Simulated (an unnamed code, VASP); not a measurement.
# One calculation of MnS, two programs

```xyz
2
Lattice="0.0000 2.7590 2.7590 2.7590 0.0000 2.7590 2.7590 2.7590 0.0000" Properties=species:S:1:pos:R:3 pbc="T T T"
Mn    0.0000    0.0000    0.0000
S     1.3795    1.3795    1.3795
```

Alike in both runs: task single point; functional PBEsol; k mesh 14 × 14 × 14; occupations gaussian, width 0.1 eV; collinear spin.

|  | VASP | unnamed code |
| --- | --- | --- |
| version | VASP 6.6.1 | unnamed code |
| potentials or method | VASP PAW PBE potentials, release 64 (Mn_pv, S) | scalar-relativistic, plane waves, PAW |
| plane-wave cutoff (eV) | 520 | 420 |
| valence electrons in the cell | 19 | 21 |

|  | VASP | unnamed code | unnamed code less VASP |
| --- | --- | --- | --- |
| gap on the k mesh at the Fermi level (eV) | none | none | - |
| pressure (GPa) | -0.7 | -0.8 | -0.14 |
| net moment per atom (μB) | 2.37 | 2.37 | -0.001 |
| size of the moment on the site where the two differ most (μB) | 4.20 | 4.00 | -0.194 |

VASP's potentials were made for PBE, not for PBEsol. Site moments also hang on the region over which each program counts them. A gap of «none» marks a metal or a gap that the smearing closes. With one functional, cell and mesh, what is left measures potentials, basis and numerics. VASP's potentials hold 19 valence electrons a cell and the unnamed code's 21, so a difference there can come from the potentials and not from the codes.

How long it took:

- unnamed code: 28 s of wall time on 1 thread of an Arm Neoverse V1, started by `dft run input.yaml --threads 1 --pin off --max-ram 2560MiB --backend cpu --events-out ev --progress --plain --runs-dir out`.

Each run was timed once on a host shared with other jobs, which can slow it. A time includes anything else that the run computed. The unnamed code was a development build. These times show the scale of the cost.
